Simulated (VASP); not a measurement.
# ScAl3 (Pm-3m) in VASP: notebook

Runs on ScAl3. Level: PBE+D3(BJ). Tasks: relaxation of cell and atoms, single point.

All numbers are computed with VASP 6.6.1; they aren't measurements. Logs are shortened: lines on timing, memory, paths and dates and some standing lists are left out, and cuts for length are marked.

## Step 1: The cell of the first run

Symmetry: Pm-3m, No. 221, cubic system. The conventional cell has a = 4.088 Å, b = 4.088 Å, c = 4.088 Å, α = 90.00°, β = 90.00°, γ = 90.00°. Sc (site symmetry m-3m) has 12 Al at 2.89 Å within 3.8 Å. Within 3.8 Å of Al (site symmetry 4/mmm) lie 4 Sc at 2.89 Å and 8 Al at 2.89 Å.

## Step 2: Relaxation of cell and atoms, PBE+D3(BJ)

INCAR reads:

```
PREC = Accurate
ENCUT = 500
EDIFF = 1E-7
ISMEAR = 0
SIGMA = 0.1
LREAL = F
LASPH = T
NELM = 120
ALGO = Normal
ISIF = 3
LWAVE = F
LCHARG = F
GGA = PE
IVDW = 12
IBRION = 2
NSW = 100
EDIFFG = -0.002
GGA_COMPAT = F
NELMIN = 4
```

KPOINTS reads:

```
regular mesh
0
Gamma
  10 10 10
```

POSCAR reads:

```
ScAl3
1.0
    4.0878065700      0.0000000000      0.0000000000
    0.0000000000      4.0878065700      0.0000000000
    0.0000000000      0.0000000000      4.0878065700
Sc Al
1 3
Direct
    0.0000000000      0.0000000000      0.0000000000
    0.5000000000      0.0000000000      0.5000000000
    0.0000000000      0.5000000000      0.5000000000
    0.5000000000      0.5000000000      0.0000000000
```

Potentials or basis: VASP PAW PBE potentials, release 64 (Sc_sv, Al).

On the command line:

```sh
$ cat potpaw_PBE.64/Sc_sv/POTCAR potpaw_PBE.64/Al/POTCAR > POTCAR
$ mpirun -np 1 vasp_std > vasp.out
```

OUTCAR:

```text
PREC = Accurate
   ENCUT = 500
   EDIFF = 1E-7
   ISMEAR = 0
   LREAL = F
   LASPH = T
   NELM = 120
   ISIF = 3
   GGA = PE
   IVDW = 12
   IBRION = 2
   NSW = 100
   EDIFFG = -0.002
   NELMIN = 4
 IVDW          = 12

 ion  position               nearest neighbor table
   1  0.000  0.000  0.000-   2 2.89   3 2.89   4 2.89   2 2.89   3 2.89   3 2.89   4 2.89   3 2.89
                             2 2.89   4 2.89   2 2.89   4 2.89
   2  0.500  0.000  0.500-   1 2.89   3 2.89   4 2.89   1 2.89   4 2.89   3 2.89   4 2.89   4 2.89
                             1 2.89   3 2.89   1 2.89   3 2.89
   3  0.000  0.500  0.500-   1 2.89   2 2.89   4 2.89   1 2.89   4 2.89   1 2.89   2 2.89   1 2.89
                             2 2.89   4 2.89   4 2.89   2 2.89
   4  0.500  0.500  0.000-   1 2.89   2 2.89   3 2.89   2 2.89   3 2.89   1 2.89   2 2.89   2 2.89
                             1 2.89   3 2.89   3 2.89   1 2.89

  LATTYP: Found a simple cubic cell.
 ALAT       =     4.0878065700

  Lattice vectors:

 A1 = (   4.0878065700,   0.0000000000,   0.0000000000)
 A2 = (   0.0000000000,   4.0878065700,   0.0000000000)
 A3 = (   0.0000000000,   0.0000000000,   4.0878065700)

Analysis of symmetry for initial positions (statically):
=====================================================================
 Subroutine PRICEL returns:
 Original cell was already a primitive cell.

 Routine SETGRP: Setting up the symmetry group for a
 simple cubic supercell.

 Subroutine GETGRP returns: Found 48 space group operations
 (whereof 48 operations were pure point group operations)
 out of a pool of 48 trial point group operations.

The static configuration has the point symmetry O_h .

Analysis of symmetry for dynamics (positions and initial velocities):
=====================================================================
 Subroutine PRICEL returns:
 Original cell was already a primitive cell.

 Routine SETGRP: Setting up the symmetry group for a
 simple cubic supercell.

 Subroutine GETGRP returns: Found 48 space group operations
 (whereof 48 operations were pure point group operations)
 out of a pool of 48 trial point group operations.

The dynamic configuration has the point symmetry O_h .

 Subroutine INISYM returns: Found 48 space group operations
 (whereof 48 operations are pure point group operations),
 and found     1 'primitive' translations

----------------------------------------------------------------------------------------

                                     Primitive cell

  volume of cell :      68.3079

  direct lattice vectors                    reciprocal lattice vectors
     4.087806570  0.000000000  0.000000000     0.244629970  0.000000000  0.000000000
     0.000000000  4.087806570  0.000000000     0.000000000  0.244629970  0.000000000
     0.000000000  0.000000000  4.087806570     0.000000000  0.000000000  0.244629970

[... 89 lines left out ...]
   EDIFFG = -.2E-02   stopping-criterion for IOM
   NSW    =    100    number of steps for IOM
   IBRION =      2    ionic relax: 0-MD 1-quasi-New 2-CG
   NFREE  =      1    steps in history (QN), initial steepest desc. (CG)
   ISIF   =      3    stress and relaxation
   ISYM   =      2    0-nonsym 1-usesym 2-fastsym
   POTIM  = 0.5000    time-step for ionic-motion
   TEBEG  =    0.0;   TEEND  =   0.0 temperature during run
   PSTRESS=    0.0 pullay stress
   NELECT =      20.0000    total number of electrons
   NUPDOWN=      -1.0000    fix difference up-down
   EMIN   =  10.00;   EMAX   =-10.00  energy-range for DOS
   EFERMI =   0.00;   METHOD = LEGACY
   ISMEAR =     0;   SIGMA  =   0.10  broadening in eV -4-tet -1-fermi 0-gaus
   EFERMI_NEDOS =   21; number of points for ismear=-14 and -15
   IALGO  =     38    algorithm
   IMIX   =      4    mixing-type and parameters
     AMIX     =   0.40;   BMIX     =  1.00
     AMIX_MAG =   1.60;   BMIX_MAG =  1.00
  volume/ion in A,a.u.               =      17.08       115.24
  Fermi-wavevector in a.u.,A,eV,Ry     =   1.087079  2.054282 16.078563  1.181741
  Thomas-Fermi vector in A             =   2.223230
   LORBIT       =      0    0 simple, 1 ext, 2 COOP (PROOUT), +10 PAW based schemes
   GGA     = PE    functional components
   LHFCALC =     F    Hartree Fock is set to
   AEXX    =    0.0000 exact exchange contribution
   IVDW    =    12    specifies the selected vdW correction
   LEPSILON=     F    determine dielectric tensor
   LRPA    =     F    only Hartree local field effects (RPA)
 conjugate gradient relaxation of ions
 non-spin polarized calculation
 Gauss-broadening in eV      SIGMA  =   0.10
  energy-cutoff  :      500.00
  volume of cell :       68.31
 maximum number of plane-waves:      1763
 NGX is ok and might be reduce to    30

--------------------------------------- Ionic step        1  -------------------------------------------

 number of electron      19.9999996 magnetization

 Free energy of the ion-electron system (eV)
  ---------------------------------------------------
  ext. energy  EPLUGINS =         0.00000000
  ---------------------------------------------------
  free energy    TOTEN  =       -19.29701619 eV

  energy without entropy =      -19.29110970  energy(sigma->0) =      -19.29406294

------------------------ aborting loop because EDIFF is reached ----------------------------------------

 Edisp (eV)   -1.51608

 E8    (eV) :    -0.6964
[... 75 lines left out ...]
--------------------------------------- Ionic step        3  -------------------------------------------

 number of electron      20.0000001 magnetization

 Free energy of the ion-electron system (eV)
  ---------------------------------------------------
  ext. energy  EPLUGINS =         0.00000000
  ---------------------------------------------------
  free energy    TOTEN  =       -19.26690723 eV

  energy without entropy =      -19.26166120  energy(sigma->0) =      -19.26428422

 E-fermi :   7.5520     XC(G=0): -10.5277

 val. band max:        7.5187306469   @ k =   0.5000   0.1000   0.1000
 cond. band min:       7.5544088313   @ k =   0.3000   0.0000   0.0000
 fundamental gap:      0.0356781844
 Fermi energy:         7.5519590625

 k-point     1 :       0.0000    0.0000    0.0000
  band No.  band energies     occupation
      1     -41.3378      2.00000
      2     -20.0522      2.00000
      3     -20.0522      2.00000
      4     -20.0522      2.00000
      5      -2.6484      2.00000
      6       4.8791      2.00000
      7       4.8791      2.00000
      8       5.7035      2.00000
      9       5.7035      2.00000
     10       5.7035      2.00000
     11       8.7915      0.00000
     12       8.8573      0.00000
     13       8.8573      0.00000
     14       8.8573      0.00000
[... 377 lines left out ...]
      1     -41.3366      2.00000
      2     -20.0757      2.00000
      3     -20.0536      2.00000
      4     -20.0533      2.00000
      5      -1.6413      2.00000
      6       1.9293      2.00000
      7       4.5547      2.00000
      8       5.1456      2.00000
      9       6.3158      2.00000
     10       7.7667      0.00240
     11       8.1855      0.00000
     12       8.5940      0.00000
     13       9.5383      0.00000
     14      10.3133      0.00000

 [... further k-points ...]

------------------------ aborting loop because EDIFF is reached ----------------------------------------

 Edisp (eV)   -1.56182

 E8    (eV) :    -0.7177
[... 27 lines left out ...]
  FREE ENERGIE OF THE ION-ELECTRON SYSTEM (eV)
  ---------------------------------------------------
  free  energy   TOTEN  =       -20.8287286427 eV

  energy  without entropy=      -20.8234826160  energy(sigma->0) =      -20.82610563

 reached required accuracy - stopping structural energy minimisation
```

OSZICAR:

```text
N       E                     dE             d eps       ncg     rms          rms(c)
DAV:   1     0.115963096133E+03    0.11596E+03   -0.82374E+03  1576   0.126E+03
DAV:   2    -0.121112757441E+02   -0.12807E+03   -0.12653E+03  1574   0.359E+02
DAV:   3    -0.201555279346E+02   -0.80443E+01   -0.76453E+01  2394   0.746E+01
[... 26 lines left out ...]
DAV:   3    -0.192672329986E+02    0.99495E-03   -0.34476E-03  2382   0.486E-01    0.114E-01
DAV:   4    -0.192669183605E+02    0.31464E-03   -0.85900E-04  2060   0.288E-01    0.422E-02
DAV:   5    -0.192669100801E+02    0.82804E-05   -0.70247E-05  2416   0.921E-02    0.129E-02
DAV:   6    -0.192669073149E+02    0.27652E-05   -0.13031E-05  2530   0.339E-02    0.536E-03
DAV:   7    -0.192669072309E+02    0.84007E-07   -0.25598E-07  1564   0.511E-03
   3 F= -.20828729E+02 E0= -.20826106E+02  d E =-.156296E-01
```

Run time: 1.7 min. Hardware: 1 thread of Intel Xeon (Emerald Rapids), shared host; peak memory 0.21 GiB.

Results:

- Free energy: -20.8287 eV
- Relaxed volume: 16.60 Å³/atom
- Relaxed cell: a = 4.049 Å, b = 4.049 Å, c = 4.049 Å, α = 90.00°, β = 90.00°, γ = 90.00°
- Space group after relaxing (to 0.1 Å): Pm-3m (No. 221)
- Energy gained by relaxing: 3.9 meV/atom
- Ionic steps: 3
- Pressure after relaxing: 0.0 GPa
- Band gap on the k mesh: zero (bands 10 and 11 overlap by 4.02 eV)
- Dispersion energy per atom: -0.390 eV

Step by step:
| step | energy change (eV) | largest force (eV/Å) | pressure (GPa) | volume (Å³) |
| --- | --- | --- | --- | --- |
| 1 | 0.0000 | 0.0000 | -2.54 | 68.31 |
| 2 | -0.0133 | 0.0000 | 1.06 | 65.67 |
| 3 | -0.0156 | 0.0000 | 0.00 | 66.39 |

Final structure:
```
Sc Al
1.0
     4.04908    0.00000    0.00000
     0.00000    4.04908    0.00000
     0.00000    0.00000    4.04908
Sc Al
1 3
Direct
  0.00000 0.00000 0.00000
  0.50000 0.00000 0.50000
  0.00000 0.50000 0.50000
  0.50000 0.50000 0.00000
```

Levels at points of the mesh, in eV from the Fermi level:
```csv
k point,band 8,band 9,band 10,band 11,band 12,band 13
"(0.00, 0.00, 0.00)",-1.85,-1.85,-1.85,1.24,1.31,1.31
"(0.50, 0.00, 0.00)",-1.78,-1.55,1.01,1.03,1.03,1.34
"(0.50, 0.50, 0.00)",-4.45,-0.57,-0.57,1.19,1.39,2.13
"(0.50, 0.50, 0.50)",-4.60,-3.01,-3.01,-3.01,1.02,2.68
```

## Step 3: Single point, PBE+D3(BJ) (15.60 Å³/atom)

This run uses another cell than the first one, of 15.60 Å³/atom.

INCAR reads:

```
ALGO = Normal
EDIFF = 1E-6
ENCUT = 500
GGA = PE
GGA_COMPAT = F
ISIF = 2
ISMEAR = 0
IVDW = 12
LASPH = T
LCHARG = F
LREAL = F
LWAVE = F
NBANDS = 18
NELM = 120
PREC = Accurate
SIGMA = 0.1
```

KPOINTS reads:

```
k-points
0
Gamma
  10 10 10
```

POSCAR reads:

```
ScAl3
1.0
    3.9661568286      0.0000000000      0.0000000000
    0.0000000000      3.9661568286      0.0000000000
    0.0000000000      0.0000000000      3.9661568286
Sc Al
1 3
Direct
    0.0000000000      0.0000000000      0.0000000000
    0.5000000000      0.0000000000      0.5000000000
    0.0000000000      0.5000000000      0.5000000000
    0.5000000000      0.5000000000      0.0000000000
```

Potentials or basis: VASP PAW PBE potentials, release 64 (Sc_sv, Al).

On the command line:

```sh
$ cat potpaw_PBE.64/Sc_sv/POTCAR potpaw_PBE.64/Al/POTCAR > POTCAR
$ mpirun -np 1 vasp_std > vasp.out
```

Run time: 58 s. Hardware: 1 thread of Intel Xeon (Emerald Rapids), shared host; peak memory 0.21 GiB.

The run converged. Its results:

| Property | Result |
| --- | --- |
| Free energy | -20.7485 eV |
| Pressure | 6.7 GPa |
| Band gap on the k mesh | zero (bands 10 and 11 overlap by 4.18 eV) |
| Dispersion energy per atom | -0.417 eV |

Levels at points of the mesh, in eV from the Fermi level:
| k point | band 7 | band 8 | band 9 | band 10 | band 11 | band 12 | band 13 | band 14 |
| --- | --- | --- | --- | --- | --- | --- | --- | --- |
| (0.00, 0.00, 0.00) | -2.76 | -1.87 | -1.87 | -1.87 | 1.22 | 1.33 | 1.33 | 1.33 |
| (0.50, 0.00, 0.00) | -1.88 | -1.88 | -1.69 | 1.12 | 1.12 | 1.34 | 1.38 | 1.73 |
| (0.50, 0.50, 0.00) | -5.79 | -4.60 | -0.62 | -0.62 | 1.20 | 1.46 | 2.27 | 2.74 |
| (0.50, 0.50, 0.50) | -4.98 | -4.84 | -3.06 | -3.06 | -3.06 | 1.18 | 2.84 | 2.84 |

Caveat: the cell stands under pressure.

## Step 4: Single point, PBE+D3(BJ) (17.09 Å³/atom)

INCAR reads:

```
SYSTEM = ScAl3
ALGO     = Normal         ! electronic algorithm
EDIFF    = 1E-6           ! SCF threshold, eV
ENCUT    = 500            ! plane-wave cutoff, eV
GGA      = PE             ! functional
GGA_COMPAT= .False.      
ISIF     = 2              ! what is computed and relaxed
ISMEAR   = 0              ! smearing method
IVDW     = 12             ! dispersion correction
LASPH    = .True.         ! aspherical terms in the spheres
LCHARG   = .False.        ! write CHGCAR
LREAL    = .False.        ! projectors in reciprocal space
LWAVE    = .False.        ! write WAVECAR
NBANDS   = 18             ! bands
NELM     = 120            ! most SCF steps
PREC     = Accurate       ! precision mode
SIGMA    = 0.1            ! smearing width, eV
```

KPOINTS reads:

```
k-points
0
Gamma
  10 10 10
  0 0 0
```

POSCAR reads:

```
ScAl3
1.0
    4.0888985934      0.0000000000      0.0000000000
    0.0000000000      4.0888985934      0.0000000000
    0.0000000000      0.0000000000      4.0888985934
Sc Al
1 3
Direct
    0.0000000000      0.0000000000      0.0000000000
    0.5000000000      0.0000000000      0.5000000000
    0.0000000000      0.5000000000      0.5000000000
    0.5000000000      0.5000000000      0.0000000000
```

On the command line:

```sh
$ cat potpaw_PBE.64/Sc_sv/POTCAR potpaw_PBE.64/Al/POTCAR > POTCAR
$ mpirun -np 1 vasp_std > vasp.out
```

Run time: 41 s. Hardware: 1 thread of Intel Xeon 8481C, shared host; peak memory 0.22 GiB.

The run converged. Its results:

| Quantity | Value |
| --- | --- |
| Free energy | -20.8122 eV |
| Pressure | -2.6 GPa |
| Band gap on the k mesh | zero (bands 10 and 11 overlap by 3.82 eV) |
| Dispersion energy per atom | -0.379 eV |

Levels at points of the mesh, in eV from the Fermi level:
```csv
k point,band 8,band 9,band 10,band 11,band 12,band 13
"(0.00, 0.00, 0.00)",-1.83,-1.83,-1.83,1.25,1.29,1.29
"(0.50, 0.00, 0.00)",-1.73,-1.49,0.85,0.98,0.98,1.34
"(0.50, 0.50, 0.00)",-4.37,-0.55,-0.55,1.18,1.36,2.07
"(0.50, 0.50, 0.50)",-4.49,-2.97,-2.97,-2.97,0.94,2.60
```

## Step 5: Single point, PBE+D3(BJ)

This run uses another cell than the first one, of 16.59 Å³/atom.

INCAR reads:

```
ALGO     = Normal         # electronic algorithm
EDIFF    = 1E-6           # SCF threshold, eV
ENCUT    = 500            # plane-wave cutoff, eV
GGA      = PE             # functional
GGA_COMPAT= False        
ISIF     = 2              # what is computed and relaxed
ISMEAR   = 0              # smearing method
IVDW     = 12             # dispersion correction
LASPH    = True           # aspherical terms in the spheres
LCHARG   = True           # write CHGCAR
LELF     = True           # ELF
LREAL    = False          # projectors in reciprocal space
LVHAR    = True         
LWAVE    = False          # write WAVECAR
NBANDS   = 18             # bands
NELM     = 120            # most SCF steps
PREC     = Accurate       # precision mode
SIGMA    = 0.1            # smearing width, eV
```

KPOINTS reads:

```
k-points
0
Gamma
  10 10 10
```

POSCAR reads:

```
ScAl3
1.0
    4.0488087706      0.0000000000      0.0000000000
    0.0000000000      4.0488087706      0.0000000000
    0.0000000000      0.0000000000      4.0488087706
Sc Al
1 3
Direct
    0.0000000000      0.0000000000      0.0000000000
    0.5000000000      0.0000000000      0.5000000000
    0.0000000000      0.5000000000      0.5000000000
    0.5000000000      0.5000000000      0.0000000000
```

On the command line:

```sh
$ cat potpaw_PBE.64/Sc_sv/POTCAR potpaw_PBE.64/Al/POTCAR > POTCAR
$ mpirun -np 1 vasp_std > vasp.out
```

Run time: 36 s. Hardware: 1 thread of Intel Xeon 8481C, shared host; peak memory 0.22 GiB.

Results (log left out):

```yaml
Free_energy: -20.8283 eV
Pressure: 0.0 GPa
Band_gap_on_the_k_mesh: zero (bands 10 and 11 overlap by 4.02 eV)
Dispersion_energy_per_atom: -0.391 eV
```

Levels at points of the mesh, in eV from the Fermi level:
```csv
k point,band 8,band 9,band 10,band 11,band 12,band 13
"(0.00, 0.00, 0.00)",-1.85,-1.85,-1.85,1.24,1.31,1.31
"(0.50, 0.00, 0.00)",-1.78,-1.55,1.01,1.03,1.03,1.34
"(0.50, 0.50, 0.00)",-4.45,-0.57,-0.57,1.19,1.39,2.14
"(0.50, 0.50, 0.50)",-4.60,-3.01,-3.01,-3.01,1.02,2.68
```

## Step 6: Single point, PBE+D3(BJ) (16.10 Å³/atom)

This run uses another cell than the first one, of 16.10 Å³/atom.

INCAR reads:

```
PREC = Accurate
ENCUT = 500
EDIFF = 1E-6
ISMEAR = 0
SIGMA = 0.1
LREAL = F
LASPH = T
NELM = 120
ALGO = Normal
ISIF = 2
LWAVE = F
LCHARG = F
GGA = PE
IVDW = 12
NBANDS = 18
GGA_COMPAT = F
```

KPOINTS reads:

```
regular mesh
0
Gamma
  10 10 10
```

POSCAR reads:

```
ScAl3
1.0
    4.0079089160      0.0000000000      0.0000000000
    0.0000000000      4.0079089160      0.0000000000
    0.0000000000      0.0000000000      4.0079089160
Sc Al
1 3
Direct
    0.0000000000      0.0000000000      0.0000000000
    0.5000000000      0.0000000000      0.5000000000
    0.0000000000      0.5000000000      0.5000000000
    0.5000000000      0.5000000000      0.0000000000
```

Potentials or basis: VASP PAW PBE potentials, release 64 (Sc_sv, Al).

On the command line:

```sh
$ cat potpaw_PBE.64/Sc_sv/POTCAR potpaw_PBE.64/Al/POTCAR > POTCAR
$ mpirun -np 1 vasp_std > vasp.out
```

Run time: 59 s. Hardware: 1 thread of Intel Xeon 8481C, shared host; peak memory 0.21 GiB.

Results (log left out):

```yaml
Free_energy: -20.8090 eV
Pressure: 3.1 GPa
Band_gap_on_the_k_mesh: zero (bands 10 and 11 overlap by 4.11 eV)
Dispersion_energy_per_atom: -0.403 eV
```

Levels at points of the mesh, in eV from the Fermi level:
```tsv
k point	band 8	band 9	band 10	band 11	band 12	band 13
(0.00, 0.00, 0.00)	-1.86	-1.86	-1.86	1.23	1.32	1.32
(0.50, 0.00, 0.00)	-1.83	-1.62	1.07	1.07	1.19	1.34
(0.50, 0.50, 0.00)	-4.52	-0.60	-0.60	1.19	1.43	2.20
(0.50, 0.50, 0.50)	-4.72	-3.03	-3.03	-3.03	1.09	2.76
```

Caveat: the cell stands under pressure.

## Step 7: Overview

| task | cell | gap on the mesh (eV) | pressure (GPa) |
| --- | --- | --- | --- |
| relaxation of cell and atoms | relaxed from a = 4.088 Å, 4 atoms | none | 0.0 |
| single point | a = 3.966 Å, 4 atoms | none | 6.7 |
| single point | a = 4.089 Å, 4 atoms | none | -2.6 |
| single point | a = 4.049 Å, 4 atoms | none | 0.0 |
| single point | a = 4.008 Å, 4 atoms | none | 3.1 |

Alike in all rows: level PBE+D3(BJ); potentials or basis VASP PAW PBE potentials, release 64 (Sc_sv, Al); no spin polarisation; k mesh 10 × 10 × 10; cutoff (eV) 500; smearing gaussian 0.1 eV.

Caveats: the cell stands under pressure (at least some runs).

Total energies depend on the potentials used, so only differences within one code and one set of settings carry meaning.

The gap in the log of VASP goes by the Fermi energy; the results here count the filled bands.